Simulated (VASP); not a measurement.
# Cd2HgSe3 (P3m1) in VASP: relaxation of cell and atoms with PBE

Aim: the relaxation of cell and atoms of Cd2HgSe3 with PBE.

Program: VASP 6.6.1. These are calculated values, not measurements. Logs are shortened: lines on timing, memory, paths and dates and some standing lists are left out, and cuts for length are marked.

## 1. The cell of the first run

It takes space group P3m1 (No. 156, trigonal). The conventional cell has a = 4.407 Å, b = 4.407 Å, c = 10.773 Å, α = 90.00°, β = 90.00°, γ = 120.00°. Within 3.5 Å of Cd (site symmetry 3m) lie 4 Se at 2.69 Å. Within 3.5 Å of Cd (site symmetry 3m) lie 4 Se at 2.69 Å. Hg (site symmetry 3m) has 4 Se at 2.71 Å within 3.6 Å. Within 3.5 Å of Se (site symmetry 3m) lie 4 Cd at 2.69 Å. Se (site symmetry 3m) has 3 Cd at 2.69 Å and 1 Hg at 2.71 Å within 3.5 Å. Within 3.5 Å of Se (site symmetry 3m) lie 1 Cd at 2.69 Å and 3 Hg at 2.71 Å.

## 2. Relaxation of cell and atoms, PBE

INCAR reads:

```
SYSTEM = Cd2HgSe3
PREC = Accurate
ENCUT = 600
EDIFF = 1E-6
ISMEAR = 0
SIGMA = 0.1
LREAL = .False.
LASPH = .True.
NELM = 60
ALGO = Normal
ISIF = 3
LWAVE = .False.
LCHARG = .False.
GGA = PE
IBRION = 2
NSW = 100
EDIFFG = -0.01
```

KPOINTS reads:

```
regular mesh
0
Gamma
  12 12 4
  0 0 0
```

POSCAR reads:

```
Cd2HgSe3
1.0
    4.4068559925      0.0000000000      0.0000000000
   -2.2034279963      3.8164492404      0.0000000000
    0.0000000000      0.0000000000     10.7734986582
Cd Hg Se
2 1 3
Direct
    0.0000000000      0.0000000000      0.0013637133
    0.6666666667      0.3333333333      0.3329747193
    0.3333333333      0.6666666667      0.6662551167
    0.6666666667      0.3333333333      0.0831553997
    0.3333333333      0.6666666667      0.4144594933
    0.0000000000      0.0000000000      0.7517915577
```

Potentials or basis: VASP PAW PBE potentials, release 64 (Cd, Hg, Se).

On the command line:

```console
cat potpaw_PBE.64/Cd/POTCAR potpaw_PBE.64/Hg/POTCAR potpaw_PBE.64/Se/POTCAR > POTCAR
mpirun -np 1 vasp_std > vasp.out
```

OUTCAR:

```text
SYSTEM = Cd2HgSe3
   PREC = Accurate
   ENCUT = 600
   EDIFF = 1E-6
   ISMEAR = 0
   LREAL = .False.
   LASPH = .True.
   NELM = 60
   ISIF = 3
   GGA = PE
   IBRION = 2
   NSW = 100
   EDIFFG = -0.01

 ion  position               nearest neighbor table
   1  0.000  0.000  0.001-   6 2.69   4 2.69   4 2.69   4 2.69
   2  0.667  0.333  0.333-   4 2.69   5 2.69   5 2.69   5 2.69
   3  0.333  0.667  0.666-   6 2.71   6 2.71   6 2.71   5 2.71
   4  0.667  0.333  0.083-   2 2.69   1 2.69   1 2.69   1 2.69
   5  0.333  0.667  0.414-   2 2.69   2 2.69   2 2.69   3 2.71
   6  0.000  0.000  0.752-   1 2.69   3 2.71   3 2.71   3 2.71

  LATTYP: Found a hexagonal cell.
 ALAT       =     4.4068559925
 C/A-ratio  =     2.4447131190

  Lattice vectors:

 A1 = (   4.4068559925,   0.0000000000,   0.0000000000)
 A2 = (  -2.2034279963,   3.8164492404,   0.0000000000)
 A3 = (   0.0000000000,   0.0000000000,  10.7734986582)

Analysis of symmetry for initial positions (statically):
=====================================================================
 Subroutine PRICEL returns:
 Original cell was already a primitive cell.

 Routine SETGRP: Setting up the symmetry group for a
 hexagonal supercell.

 Subroutine GETGRP returns: Found  6 space group operations
 (whereof  6 operations were pure point group operations)
 out of a pool of 24 trial point group operations.

The static configuration has the point symmetry C_3v.

Analysis of symmetry for dynamics (positions and initial velocities):
=====================================================================
 Subroutine PRICEL returns:
 Original cell was already a primitive cell.

 Routine SETGRP: Setting up the symmetry group for a
 hexagonal supercell.

 Subroutine GETGRP returns: Found  6 space group operations
 (whereof  6 operations were pure point group operations)
 out of a pool of 24 trial point group operations.

The dynamic configuration has the point symmetry C_3v.

 Subroutine INISYM returns: Found  6 space group operations
 (whereof  6 operations are pure point group operations),
 and found     1 'primitive' translations

[... 165 lines left out ...]
  energy-cutoff  :      600.00
  volume of cell :      181.19
      direct lattice vectors                 reciprocal lattice vectors
     4.406855992  0.000000000  0.000000000     0.226919146  0.131011830  0.000000000
    -2.203427996  3.816449240  0.000000000     0.000000000  0.262023660  0.000000000
     0.000000000  0.000000000 10.773498658     0.000000000  0.000000000  0.092820358

 POSITION                                       TOTAL-FORCE (eV/Angst)
 -----------------------------------------------------------------------------------
      0.00000      0.00000      0.01469         0.000000     -0.000000      0.010033
      2.20343      1.27215      3.58730        -0.000000      0.000000      0.006857
     -0.00000      2.54430      7.17790         0.000000      0.000000     -0.005516
      2.20343      1.27215      0.89587        -0.000000     -0.000000     -0.008640
     -0.00000      2.54430      4.46518         0.000000      0.000000      0.002654
      0.00000      0.00000      8.09943         0.000000      0.000000     -0.005389
 -----------------------------------------------------------------------------------
    total drift:                                0.000000      0.000000      0.000358

  FREE ENERGIE OF THE ION-ELECTRON SYSTEM (eV)
  ---------------------------------------------------
  free  energy   TOTEN  =       -15.0746336118 eV

  energy  without entropy=      -15.0741242935  energy(sigma->0) =      -15.07437895

--------------------------------------- Ionic step        2  -------------------------------------------

 number of electron      54.0000005 magnetization

 Free energy of the ion-electron system (eV)
  ---------------------------------------------------
  ext. energy  EPLUGINS =         0.00000000
  ---------------------------------------------------
  free energy    TOTEN  =       -15.07465084 eV

  energy without entropy =      -15.07414198  energy(sigma->0) =      -15.07439641

 E-fermi :   0.7606     XC(G=0):  -8.6190

 val. band max:        0.6878651166   @ k =   0.0000   0.0000   0.0000
 cond. band min:       1.3250038694   @ k =   0.0000   0.0000   0.2500
 fundamental gap:      0.6371387528
 Fermi energy:         0.7605715147

 k-point     1 :       0.0000    0.0000    0.0000
  band No.  band energies     occupation
      1     -11.8701      2.00000
      2     -11.6090      2.00000
      3     -11.5414      2.00000
      4      -7.2279      2.00000
      5      -7.2279      2.00000
      6      -7.1859      2.00000
[... 829 lines left out ...]
     31       5.4934      0.00000
     32       5.9898      0.00000

 [... further k-points ...]

------------------------ aborting loop because EDIFF is reached ----------------------------------------

  FORCE on cell =-STRESS in cart. coord.  units (eV):
  Direction    XX          YY          ZZ          XY          YZ          ZX
  --------------------------------------------------------------------------------------
  -------------------------------------------------------------------------------------
  Total        0.0076405      0.0076405      0.0141278     -0.0000000     -0.0000000      0.0000000
  in kB        0.0675927      0.0675927      0.1249841     -0.0000000     -0.0000000      0.0000000
  external PRESSURE =       0.0867231 kB  Pullay stress =       0.0000000 kB

 VOLUME and BASIS-vectors are now :
 -----------------------------------------------------------------------------
  energy-cutoff  :      600.00
  volume of cell :      181.11
      direct lattice vectors                 reciprocal lattice vectors
     4.405679127  0.000000000  0.000000000     0.226979762  0.131046827 -0.000000000
    -2.202839564  3.815430045  0.000000000    -0.000000000  0.262093653 -0.000000000
     0.000000000  0.000000000 10.773943178     0.000000000  0.000000000  0.092816528

 POSITION                                       TOTAL-FORCE (eV/Angst)
 -----------------------------------------------------------------------------------
      2.20284      3.81543      0.01518         0.000000      0.000000      0.004270
      2.20284      1.27181      3.58778         0.000000      0.000000      0.002628
     -0.00000      2.54362      7.17793        -0.000000     -0.000000     -0.004705
      2.20284      1.27181      0.89549        -0.000000     -0.000000     -0.002733
     -0.00000      2.54362      4.46549         0.000000      0.000000      0.001954
      0.00000      0.00000      8.09950        -0.000000     -0.000000     -0.001414
 -----------------------------------------------------------------------------------
    total drift:                                0.000000      0.000000     -0.000033

  FREE ENERGIE OF THE ION-ELECTRON SYSTEM (eV)
  ---------------------------------------------------
  free  energy   TOTEN  =       -15.0746508384 eV

  energy  without entropy=      -15.0741419808  energy(sigma->0) =      -15.07439641

 reached required accuracy - stopping structural energy minimisation
```

OSZICAR:

```text
N       E                     dE             d eps       ncg     rms          rms(c)
DAV:   1     0.412334914013E+03    0.41233E+03   -0.27605E+04  4416   0.169E+03
DAV:   2     0.107499115103E+02   -0.40159E+03   -0.39333E+03  4840   0.376E+02
[... 13 lines left out ...]
   1 F= -.15074634E+02 E0= -.15074379E+02  d E =-.150746E+02
       N       E                     dE             d eps       ncg     rms          rms(c)
DAV:   1    -0.150747842146E+02   -0.15092E-03   -0.83238E-03  4432   0.614E-01    0.855E-02
DAV:   2    -0.150746670392E+02    0.11718E-03   -0.39435E-04  5256   0.185E-01    0.298E-02
DAV:   3    -0.150746520970E+02    0.14942E-04   -0.38286E-05  5088   0.420E-02    0.258E-02
DAV:   4    -0.150746508123E+02    0.12847E-05   -0.63834E-06  5176   0.159E-02    0.383E-03
DAV:   5    -0.150746508384E+02   -0.26053E-07   -0.16422E-06  2592   0.120E-02
   2 F= -.15074651E+02 E0= -.15074396E+02  d E =-.172265E-04
```

CONTCAR:

```text
Cd2HgSe3
   1.00000000000000
     4.4056791270975850    0.0000000000000154    0.0000000000000000
    -2.2028395635987659    3.8154300450646059    0.0000000000000000
     0.0000000000000000    0.0000000000000000   10.7739431781812023
  Cd              Hg              Se
     2     1     3
Direct
     1.0000000000000000    1.0000000000000000    0.0014086411674173
     0.6666666667000030    0.3333333332999970    0.3330054242066983
     0.3333333332999970    0.6666666667000030    0.6662304151646593
     0.6666666667000030    0.3333333332999970    0.0831167122817012
     0.3333333332999970    0.6666666667000030    0.4144713787330784
     0.0000000000000000    0.0000000000000000    0.7517674284464454

  0.00000000E+00  0.00000000E+00  0.00000000E+00
  0.00000000E+00  0.00000000E+00  0.00000000E+00
  0.00000000E+00  0.00000000E+00  0.00000000E+00
  0.00000000E+00  0.00000000E+00  0.00000000E+00
  0.00000000E+00  0.00000000E+00  0.00000000E+00
  0.00000000E+00  0.00000000E+00  0.00000000E+00
```

Wall time 7.8 min (1 thread of Intel Xeon 6975P-C (Granite Rapids), shared host); peak memory 0.69 GiB.

What came out:

| Property | Result |
| --- | --- |
| Free energy | -15.0747 eV |
| Relaxed volume | 30.18 Å³/atom |
| Relaxed cell | a = 4.406 Å, b = 4.406 Å, c = 10.774 Å, α = 90.00°, β = 90.00°, γ = 120.00° |
| Space group after relaxing (to 0.1 Å) | P3m1 (No. 156) |
| Energy gained by relaxing | 0.0 meV/atom |
| Ionic steps | 2 |
| Pressure after relaxing | 0.0 GPa |
| Largest force after relaxing | 0.005 eV/Å |
| Band gap on the k mesh | zero (filled and empty bands touch) |

Forces in eV/Å, atoms in the order of the input:
```
Cd   0.000  0.000  0.004
Cd   0.000  0.000  0.003
Hg   0.000  0.000 -0.005
Se   0.000  0.000 -0.003
Se   0.000  0.000  0.002
Se   0.000  0.000 -0.001
```

Final structure:
```cif
data_structure
_symmetry_space_group_name_H-M 'P 1'
_symmetry_Int_Tables_number 1
_cell_length_a 4.4057
_cell_length_b 4.4057
_cell_length_c 10.7739
_cell_angle_alpha 90.000
_cell_angle_beta 90.000
_cell_angle_gamma 120.000
_cell_volume 181.11
loop_
_atom_site_label
_atom_site_type_symbol
_atom_site_fract_x
_atom_site_fract_y
_atom_site_fract_z
_atom_site_occupancy
Cd1 Cd 0.00000 0.00000 0.00141 1
Cd2 Cd 0.66667 0.33333 0.33301 1
Hg1 Hg 0.33333 0.66667 0.66623 1
Se1 Se 0.66667 0.33333 0.08312 1
Se2 Se 0.33333 0.66667 0.41447 1
Se3 Se 0.00000 0.00000 0.75177 1
```

Levels at points of the mesh, in eV from the Fermi level:
| k point | band 23 | band 24 | band 25 | band 26 | band 27 | band 28 | band 29 | band 30 | band 31 | band 32 |
| --- | --- | --- | --- | --- | --- | --- | --- | --- | --- | --- |
| (0.00, 0.00, 0.00) | -0.64 | -0.64 | -0.22 | -0.12 | -0.07 | -0.07 | 1.62 | 2.00 | 5.67 | 5.67 |
| (0.50, 0.00, 0.00) | -1.89 | -1.70 | -1.52 | -1.22 | -1.04 | 2.36 | 2.95 | 3.10 | 3.35 | 5.33 |
| (0.00, 0.00, 0.50) | -0.89 | -0.47 | -0.47 | -0.16 | -0.16 | 0.95 | 1.50 | 1.90 | 5.32 | 5.41 |
| (0.50, 0.00, 0.50) | -2.07 | -1.71 | -1.61 | -0.84 | -0.83 | 1.68 | 3.20 | 3.31 | 4.01 | 4.15 |

Caveat: semilocal functionals underestimate gaps, and a narrow one can read as zero; spin-orbit coupling is left out, which moves the levels of the heavy elements.

The gap in the log of VASP goes by the Fermi energy; the results here count the filled bands.